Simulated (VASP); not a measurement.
# TiO2 in VASP: a series of runs

The runs below take TiO2 through single point, with r2SCAN.

Program: VASP 6.6.1. These are calculated values, not measurements. Logs are shortened: lines on timing, memory, paths and dates and some standing lists are left out, and cuts for length are marked.

## 1. The cell of the first run

The typed cell holds 6 atoms: a = 3.746 Å, b = 3.746 Å, c = 5.292 Å, α = 110.73°, β = 110.73°, γ = 90.00°.

## 2. Single point, r2SCAN (10.71 Å³/atom)

The input, POSCAR:

```
TiO2
1.0
    2.6485998174     -2.6486734660     -0.0198976969
    2.6485998174      2.6486734660     -0.0198976969
   -2.6141788280      0.0000000000      4.6013539881
Ti O
2 4
Direct
    0.1249733276      0.8750266724      0.2500000000
    0.8750266724      0.1249733276      0.7500000000
    0.3380625062      0.0880488636      0.6761032717
    0.6619374938      0.9119511364      0.3238967283
    0.9119511364      0.6619374938      0.8238967283
    0.0880488636      0.3380625062      0.1761032717
```

The input, INCAR.step1:

```
PREC = Accurate
ENCUT = 520
ISMEAR = 0
SIGMA = 0.02
LREAL = F
LASPH = T
NELM = 100
NBANDS = 33
GGA = PE
ALGO = Normal
EDIFF = 1E-4
LWAVE = T
LCHARG = F
```

The input, INCAR.step2:

```
PREC = Accurate
ENCUT = 520
EDIFF = 1E-6
ISMEAR = 0
SIGMA = 0.02
LREAL = F
LASPH = T
NELM = 100
ALGO = Normal
ISIF = 2
LWAVE = F
LCHARG = F
METAGGA = R2SCAN
LMIXTAU = T
NBANDS = 33
ISTART = 1
```

The input, KPOINTS:

```
regular mesh
0
Gamma
  8 8 6
```

Potentials or basis: VASP PAW PBE potentials, release 64 (Ti_sv, O).

Launch:

```
cat potpaw_PBE.64/Ti_sv/POTCAR potpaw_PBE.64/O/POTCAR > POTCAR
cp INCAR.step1 INCAR
mpirun -np 1 vasp_std > vasp.out
cp INCAR.step2 INCAR
mpirun -np 1 vasp_std > vasp.out
```

OUTCAR:

```text
PREC = Accurate
   ENCUT = 520
   EDIFF = 1E-6
   ISMEAR = 0
   LREAL = F
   LASPH = T
   NELM = 100
   ISIF = 2
   METAGGA = R2SCAN
   ISTART = 1

 ion  position               nearest neighbor table
   1  0.125  0.875  0.250-   4 1.90   6 1.90   4 1.90   6 1.90   3 1.95   5 1.95
   2  0.875  0.125  0.750-   3 1.90   5 1.90   5 1.90   3 1.90   6 1.95   4 1.95
   3  0.338  0.088  0.676-   2 1.90   2 1.90   1 1.95
   4  0.662  0.912  0.324-   1 1.90   1 1.90   2 1.95
   5  0.912  0.662  0.824-   2 1.90   2 1.90   1 1.95
   6  0.088  0.338  0.176-   1 1.90   1 1.90   2 1.95

  LATTYP: Found a body centered tetragonal cell.
 ALAT       =     3.7457907097
 C/A-ratio  =     2.4462581862

  Lattice vectors:

 A1 = (  -0.0344209894,  -2.6486734660,  -4.5814562912)
 A2 = (  -0.0344209894,   2.6486734660,  -4.5814562912)
 A3 = (   2.6830208068,   0.0000000000,   4.5615585943)

Analysis of symmetry for initial positions (statically):
=====================================================================
 Subroutine PRICEL returns:
 Original cell was already a primitive cell.

 Routine SETGRP: Setting up the symmetry group for a
 body centered tetragonal supercell.

 Subroutine GETGRP returns: Found  4 space group operations
 (whereof  2 operations were pure point group operations)
 out of a pool of 16 trial point group operations.

The static configuration has the point symmetry S_2 .
 The point group associated with its full space group is C_2h.

Analysis of symmetry for dynamics (positions and initial velocities):
=====================================================================
 Subroutine PRICEL returns:
 Original cell was already a primitive cell.

 Routine SETGRP: Setting up the symmetry group for a
 body centered tetragonal supercell.

 Subroutine GETGRP returns: Found  4 space group operations
 (whereof  2 operations were pure point group operations)
 out of a pool of 16 trial point group operations.

The dynamic configuration has the point symmetry S_2 .
 The point group associated with its full space group is C_2h.

 Subroutine INISYM returns: Found  4 space group operations
 (whereof  2 operations are pure point group operations),
 and found     1 'primitive' translations

----------------------------------------------------------------------------------------

                                     Primitive cell

  volume of cell :      64.2840

  direct lattice vectors                    reciprocal lattice vectors
     2.648599817 -2.648673466 -0.019897697     0.189588175 -0.188773741  0.107711207
     2.648599817  2.648673466 -0.019897697     0.189588175  0.188773741  0.107711207
    -2.614178828  0.000000000  4.601353988     0.001639677  0.000000000  0.218258889

  length of vectors
     3.745790710  3.745790710  5.292106336     0.288411001  0.288411001  0.218265048

  position of ions in fractional coordinates (direct lattice)
     0.124973328  0.875026672  0.250000000
     0.875026672  0.124973328  0.750000000
     0.338062506  0.088048864  0.676103272
     0.661937494  0.911951136  0.323896728
     0.911951136  0.661937494  0.823896728
     0.088048864  0.338062506  0.176103272

  ion indices of the primitive-cell ions
   primitive index   ion index
                 1           1
                 2           2
                 3           3
                 4           4
                 5           5
                 6           6

----------------------------------------------------------------------------------------

 KPOINTS: regular mesh

Automatic generation of k-mesh.
 Grid dimensions read from file:
 generate k-points for:    8    8    6

 Generating k-lattice:

  Cartesian coordinates                     Fractional coordinates (reciprocal lattice)
     0.023698522 -0.023596718  0.013463901     0.125000000 -0.000000000  0.000000000
     0.023698522  0.023596718  0.013463901    -0.000000000  0.125000000  0.000000000
     0.000273280  0.000000000  0.036376482    -0.000000000 -0.000000000  0.166666667

  Length of vectors
     0.036051375  0.036051375  0.036377508

  Shift w.r.t. Gamma in fractional coordinates (k-lattice)
     0.000000000  0.000000000  0.000000000

 -----------------------------------------------------------------------------
|                                                                             |
|           W    W    AA    RRRRR   N    N  II  N    N   GGGG   !!!           |
|           W    W   A  A   R    R  NN   N  II  NN   N  G    G  !!!           |
|           W    W  A    A  R    R  N N  N  II  N N  N  G       !!!           |
|           W WW W  AAAAAA  RRRRR   N  N N  II  N  N N  G  GGG   !            |
|           WW  WW  A    A  R   R   N   NN  II  N   NN  G    G                |
|           W    W  A    A  R    R  N    N  II  N    N   GGGG   !!!           |
|                                                                             |
|     Your reciprocal lattice and k-lattice belong to different lattice       |
|     classes:                                                                |
|                                                                             |
|        The reciprocal lattice is body-centered tetragonal,                  |
|        whereas your k-lattice is base-centered monoclinic.                  |
|                                                                             |
|     Results are often still useful ...                                      |
|                                                                             |
 -----------------------------------------------------------------------------

 WARNING: IBZKPT: internal override: KBLOWUP is changed to .FALSE.
      ... skipping the blow-up phase ...

 Subroutine IBZKPT returns following result:
 ===========================================

 Found    114 irreducible k-points:

 Following reciprocal coordinates:
            Coordinates               Weight
  0.000000  0.000000  0.000000      1.000000
  0.125000  0.000000  0.000000      4.000000
  0.250000  0.000000  0.000000      4.000000
  0.375000 -0.000000 -0.000000      4.000000
  0.500000  0.000000  0.000000      2.000000
  0.125000  0.125000  0.000000      2.000000
[... 16 lines left out ...]
  0.125000 -0.000000  0.166667      4.000000
  0.250000  0.000000  0.166667      4.000000
 [... further k-points ...]
   k-points           NKPTS =    114   k-points in BZ     NKDIM =    114   number of bands    NBANDS=     33
   number of dos      NEDOS =    301   number of ions     NIONS =      6
   total plane-waves  NPLWV =  31360
   dimension x,y,z NGX =    28 NGY =   28 NGZ =   40
   dimension x,y,z NGXF=    56 NGYF=   56 NGZF=   80
   ions per type =               2   4
   NGX,Y,Z   is equivalent  to a cutoff of  12.43, 12.43, 12.57 a.u.
   NGXF,Y,Z  is equivalent  to a cutoff of  24.85, 24.85, 25.13 a.u.
 SYSTEM =  unknown system
   PREC   = accura    normal or accurate (medium, high low for compatibility)
   ISTART =      1    job   : 0-new  1-cont  2-samecut
   ICHARG =      0    charge: 1-file 2-atom 10-const
   ISPIN  =      1    spin polarized calculation?
   LNONCOLLINEAR =      F non collinear calculations
   LSORBIT =      F    spin-orbit coupling
   LASPH  =      T    aspherical Exc in radial PAW
   ENCUT  =  520.0 eV  38.22 Ry    6.18 a.u.   6.96  6.96  9.84*2*pi/ulx,y,z
   NELM   =    100;   NELMIN=  2; NELMDL=  0     # of ELM steps
   EDIFF  = 0.1E-05   stopping-criterion for ELM
   LREAL  =      F    real-space projection
   EDIFFG = 0.1E-04   stopping-criterion for IOM
   NSW    =      0    number of steps for IOM
   IBRION =     -1    ionic relax: 0-MD 1-quasi-New 2-CG
   NFREE  =      0    steps in history (QN), initial steepest desc. (CG)
   ISIF   =      2    stress and relaxation
   ISYM   =      2    0-nonsym 1-usesym 2-fastsym
   POTIM  = 0.5000    time-step for ionic-motion
   TEBEG  =    0.0;   TEEND  =   0.0 temperature during run
   PSTRESS=    0.0 pullay stress
   NELECT =      48.0000    total number of electrons
   NUPDOWN=      -1.0000    fix difference up-down
   EMIN   =  10.00;   EMAX   =-10.00  energy-range for DOS
   EFERMI =   0.00;   METHOD = LEGACY
   ISMEAR =     0;   SIGMA  =   0.02  broadening in eV -4-tet -1-fermi 0-gaus
   EFERMI_NEDOS =   21; number of points for ismear=-14 and -15
   IALGO  =     38    algorithm
   IMIX   =      4    mixing-type and parameters
     AMIX     =   0.40;   BMIX     =  1.00
     AMIX_MAG =   1.60;   BMIX_MAG =  1.00
  volume/ion in A,a.u.               =      10.71        72.30
  Fermi-wavevector in a.u.,A,eV,Ry     =   1.485209  2.806638 30.012363  2.205846
  Thomas-Fermi vector in A             =   2.598650
   LORBIT       =      0    0 simple, 1 ext, 2 COOP (PROOUT), +10 PAW based schemes
   METAGGA = R2SCAN    functional components
   LHFCALC =     F    Hartree Fock is set to
   AEXX    =    0.0000 exact exchange contribution
   IVDW    =     0    specifies the selected vdW correction
   LEPSILON=     F    determine dielectric tensor
   LRPA    =     F    only Hartree local field effects (RPA)
 non-spin polarized calculation
 Gauss-broadening in eV      SIGMA  =   0.02
  energy-cutoff  :      520.00
  volume of cell :       64.28
 maximum number of plane-waves:      1750
   NGX = 13   NGY = 13   NGZ = 19

 number of electron      47.9999976 magnetization

 Free energy of the ion-electron system (eV)
  ---------------------------------------------------
  ext. energy  EPLUGINS =         0.00000000
  ---------------------------------------------------
  free energy    TOTEN  =       -69.66917361 eV

  energy without entropy =      -69.66917361  energy(sigma->0) =      -69.66917361

 E-fermi :   3.8560     XC(G=0): -11.8154

 val. band max:        3.6534968500   @ k =   0.5000   0.5000   0.0000
 cond. band min:       6.1459045236   @ k =   0.0000   0.0000   0.0000
 fundamental gap:      2.4924076736
 Fermi energy:         3.8560418627

 k-point     1 :       0.0000    0.0000    0.0000
  band No.  band energies     occupation
      1     -54.8130      2.00000
      2     -54.7274      2.00000
      3     -30.3195      2.00000
      4     -30.0227      2.00000
      5     -30.0226      2.00000
      6     -29.9256      2.00000
[... 25 lines left out ...]
     32       9.5190      0.00000
     33       9.7974      0.00000

 k-point     2 :       0.1250    0.0000    0.0000
  band No.  band energies     occupation
      1     -54.8102      2.00000
      2     -54.7294      2.00000
      3     -30.3155      2.00000
      4     -30.0504      2.00000
      5     -30.0247      2.00000
      6     -29.9358      2.00000
[... 25 lines left out ...]
     32       9.7373      0.00000
     33      10.0943      0.00000

 k-point     3 :       0.2500    0.0000    0.0000
  band No.  band energies     occupation
      1     -54.8026      2.00000
      2     -54.7350      2.00000
      3     -30.3071      2.00000
      4     -30.1130      2.00000
      5     -30.0290      2.00000
      6     -29.9557      2.00000
[... 25 lines left out ...]
     32      10.0306      0.00000
     33      10.7114      0.00000

 k-point     4 :       0.3750   -0.0000   -0.0000
  band No.  band energies     occupation
      1     -54.7934      2.00000
      2     -54.7421      2.00000
      3     -30.2994      2.00000
      4     -30.1744      2.00000
      5     -30.0327      2.00000
      6     -29.9668      2.00000
[... 673 lines left out ...]
     32       9.4649      0.00000
     33       9.7518      0.00000

 k-point    23 :       0.1250   -0.0000    0.1667
  band No.  band energies     occupation
      1     -54.8009      2.00000
      2     -54.7389      2.00000
      3     -30.2637      2.00000
      4     -30.0671      2.00000
      5     -30.0375      2.00000
      6     -29.9252      2.00000
[... 25 lines left out ...]
     32       9.7891      0.00000
     33      10.0146      0.00000

 k-point    24 :       0.2500    0.0000    0.1667
  band No.  band energies     occupation
      1     -54.7916      2.00000
      2     -54.7461      2.00000
      3     -30.2522      2.00000
      4     -30.1330      2.00000
      5     -30.0400      2.00000
      6     -29.9511      2.00000
[... 25 lines left out ...]
     32      10.1048      0.00000
     33      10.5676      0.00000

 [... further k-points ...]

------------------------ aborting loop because EDIFF is reached ----------------------------------------

  FORCE on cell =-STRESS in cart. coord.  units (eV):
  Direction    XX          YY          ZZ          XY          YZ          ZX
  --------------------------------------------------------------------------------------
  -------------------------------------------------------------------------------------
  Total        5.6431185      5.6432285      5.5869147      0.0000000      0.0000000     -0.0051151
  in kB      140.6458523    140.6485956    139.2450624      0.0000000      0.0000000     -0.1274853
  external PRESSURE =     140.1798367 kB  Pullay stress =       0.0000000 kB

 VOLUME and BASIS-vectors are now :
 -----------------------------------------------------------------------------
  energy-cutoff  :      520.00
  volume of cell :       64.28
      direct lattice vectors                 reciprocal lattice vectors
     2.648599817 -2.648673466 -0.019897697     0.189588175 -0.188773741  0.107711207
     2.648599817  2.648673466 -0.019897697     0.189588175  0.188773741  0.107711207
    -2.614178828  0.000000000  4.601353988     0.001639677  0.000000000  0.218258889

 POSITION                                       TOTAL-FORCE (eV/Angst)
 -----------------------------------------------------------------------------------
      1.99506      1.98665      1.13044         0.000000     -0.000366      0.000000
      0.68797     -1.98665      3.43112         0.000000      0.000366      0.000000
     -0.63886     -0.66220      3.10251        -0.000330      0.000420      0.043710
      3.32188      0.66220      1.45905         0.000330     -0.000420     -0.043710
      2.01479     -0.66220      3.75972         0.000330      0.000420     -0.043710
      0.66823      0.66220      0.80183        -0.000330     -0.000420      0.043710
 -----------------------------------------------------------------------------------
    total drift:                               -0.000000      0.000000      0.000000

  FREE ENERGIE OF THE ION-ELECTRON SYSTEM (eV)
  ---------------------------------------------------
  free  energy   TOTEN  =       -69.6691736129 eV

  energy  without entropy=      -69.6691736129  energy(sigma->0) =      -69.66917361
```

It took 9.2 min on 1 thread of Intel Xeon Platinum 8488C (Sapphire Rapids), shared host; peak memory 0.31 GiB.

What came out:

| Quantity | Value |
| --- | --- |
| Free energy | -69.6692 eV |
| Pressure | 14.0 GPa |
| Largest force | 0.044 eV/Å |
| Band gap on the k mesh | 2.49 eV (least direct gap 2.98 eV) |

Forces on the atoms (eV/Å):
```
Ti   0.000  0.000  0.000
Ti   0.000  0.000  0.000
O    0.000  0.000  0.044
O    0.000  0.000 -0.044
O    0.000  0.000 -0.044
O    0.000  0.000  0.044
```

Stress tensor (GPa, compression positive):
```
14.06  0.00 -0.01
 0.00 14.06  0.00
-0.01  0.00 13.92
```

Caveat: the cell stands under pressure; the PAW data sets were made with another functional, which shifts forces and pressure a little. A k mesh can miss the band edges.

## 3. Single point, r2SCAN (11.06 Å³/atom)

This run uses another cell than the first one, of 11.06 Å³/atom.

The input, POSCAR:

```
TiO2
1.0
    2.6587880277     -2.6588564361     -0.0199041991
    2.6587880277      2.6588564361     -0.0199041991
   -2.6234190213      0.0000000000      4.7114244252
Ti O
2 4
Direct
    0.1249783938      0.8750216062      0.2500000000
    0.8750216062      0.1249783938      0.7500000000
    0.3349185821      0.0848845253      0.6697913238
    0.6650814179      0.9151154747      0.3302086762
    0.9151154747      0.6650814179      0.8302086762
    0.0848845253      0.3349185821      0.1697913238
```

The input, INCAR.step1:

```
PREC     = Accurate       # precision mode
ENCUT    = 520            # plane-wave cutoff, eV
ISMEAR   = 0              # smearing method
SIGMA    = 0.02           # smearing width, eV
LREAL    = False          # projectors in reciprocal space
LASPH    = True           # aspherical terms in the spheres
NELM     = 80             # most SCF steps
NBANDS   = 33             # bands
GGA      = PE             # functional
ALGO     = Normal         # electronic algorithm
EDIFF    = 1E-4           # SCF threshold, eV
LWAVE    = True           # write WAVECAR
LCHARG   = False          # write CHGCAR
```

The input, INCAR.step2:

```
PREC     = Accurate       # precision mode
ENCUT    = 520            # plane-wave cutoff, eV
EDIFF    = 1E-7           # SCF threshold, eV
ISMEAR   = 0              # smearing method
SIGMA    = 0.02           # smearing width, eV
LREAL    = False          # projectors in reciprocal space
LASPH    = True           # aspherical terms in the spheres
NELM     = 80             # most SCF steps
ALGO     = Normal         # electronic algorithm
ISIF     = 2              # what is computed and relaxed
LWAVE    = False          # write WAVECAR
LCHARG   = True           # write CHGCAR
METAGGA  = R2SCAN         # meta-GGA
LMIXTAU  = True         
LELF     = True           # ELF
LVHAR    = True         
NBANDS   = 33             # bands
ISTART   = 1
```

The input, KPOINTS:

```
Automatic mesh
0
Gamma
  8 8 6
```

Potentials or basis: VASP PAW PBE potentials, release 64 (Ti_sv, O).

Launch:

```
cat potpaw_PBE.64/Ti_sv/POTCAR potpaw_PBE.64/O/POTCAR > POTCAR
cp INCAR.step1 INCAR
mpirun -np 1 vasp_std > vasp.out
cp INCAR.step2 INCAR
mpirun -np 1 vasp_std > vasp.out
```

It took 9.2 min on 1 thread of Intel Xeon Platinum 8488C (Sapphire Rapids), shared host; peak memory 0.32 GiB.

Results (log left out):

```yaml
Free_energy: -69.8035 eV
Pressure: 7.3 GPa
Largest_force: 0.030 eV/Å
Band_gap_on_the_k_mesh: 2.56 eV (least direct gap 2.95 eV)
```

Forces in eV/Å, atoms in the order of the input:
```
Ti   0.000  0.000  0.000
Ti   0.000  0.000  0.000
O   -0.002  0.002  0.030
O    0.002 -0.002 -0.030
O    0.002  0.002 -0.030
O   -0.002 -0.002  0.030
```

Stress tensor (GPa, compression positive):
```
 7.39  0.00 -0.02
 0.00  7.39  0.00
-0.02  0.00  7.19
```

Levels at points of the mesh, in eV from the valence-band top:
```
           k point  band 22  band 23  band 24  band 25  band 26  band 27
(0.00, 0.00, 0.00)    -0.76    -0.53    -0.53     2.56     3.36     4.45
(0.50, 0.00, 0.00)    -1.04    -0.88    -0.67     3.75     4.03     4.08
(0.50, 0.50, 0.00)    -2.19     0.00     0.00     3.91     3.91     4.38
(0.00, 0.00, 0.50)    -1.33    -0.15    -0.15     2.95     2.95     4.31
(0.50, 0.00, 0.50)    -1.04    -0.88    -0.67     3.75     4.03     4.08
(0.50, 0.50, 0.50)    -2.19     0.00     0.00     3.91     3.91     4.38
```

Caveat: the cell stands under pressure; the PAW data sets were made with another functional, which shifts forces and pressure a little. A k mesh can miss the band edges.

[end of part 1 of 2]
